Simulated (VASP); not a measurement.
A run of VASP 6.6.1 is set up as follows.

File INCAR:

```
SYSTEM = SnSe2
  ALGO = Normal
  EDIFF = 1E-6
  ENCUT = 500
  GGA = PE
  GGA_COMPAT = .FALSE.
  ISIF = 2
  ISMEAR = 0
  LASPH = .TRUE.
  LCHARG = .TRUE.
  LELF = .TRUE.
  LREAL = .FALSE.
  LVHAR = .TRUE.
  LWAVE = .FALSE.
  NBANDS = 20
  NELM = 120
  PREC = Accurate
  SIGMA = 0.001
```

KPOINTS

```
k-points
0
G
  6 6 4
  0 0 0
```

File POSCAR:

```
SnSe2
1.0
    3.8251493292      0.0000000000      0.0000000000
   -1.9125746646      3.3126764923      0.0000000000
    0.0000000000      0.0000000000      6.2270790415
Sn Se
1 2
Direct
    0.0000000000      0.0000000000      0.0000000000
    0.3333333333      0.6666666667      0.2530782243
    0.6666666667      0.3333333333      0.7469217757
```

Potentials or basis: VASP PAW PBE potentials, release 64 (Sn_d, Se).

Launch:

```bash
$ cat potpaw_PBE.64/Sn_d/POTCAR potpaw_PBE.64/Se/POTCAR > POTCAR
$ mpirun -np 1 vasp_std > vasp.out
```

Q: Estimate the band gap on the k mesh.

A: 0.79 eV (least direct gap 1.12 eV).

Q: Predict the pressure.

A: 3.0 GPa.

Q: Estimate the largest force.

A: 0.262 eV/Å.

Forces in eV/Å, atoms in the order of the input:
```
Sn   0.000  0.000  0.000
Se   0.000  0.000  0.262
Se   0.000  0.000 -0.262
```

Caveat: the cell stands under pressure; semilocal functionals underestimate gaps, and a narrow one can read as zero; spin-orbit coupling is left out, which moves the levels of the heavy elements; this functional lacks dispersion, which binds layers or chains, so the pressure and a relaxed spacing across them are unreliable. A k mesh can miss the band edges.

Run time: the PBE single point behind this (3 atoms in its input) needed 38 s on one MPI rank of Intel Xeon 8481C. The host was shared with other jobs.
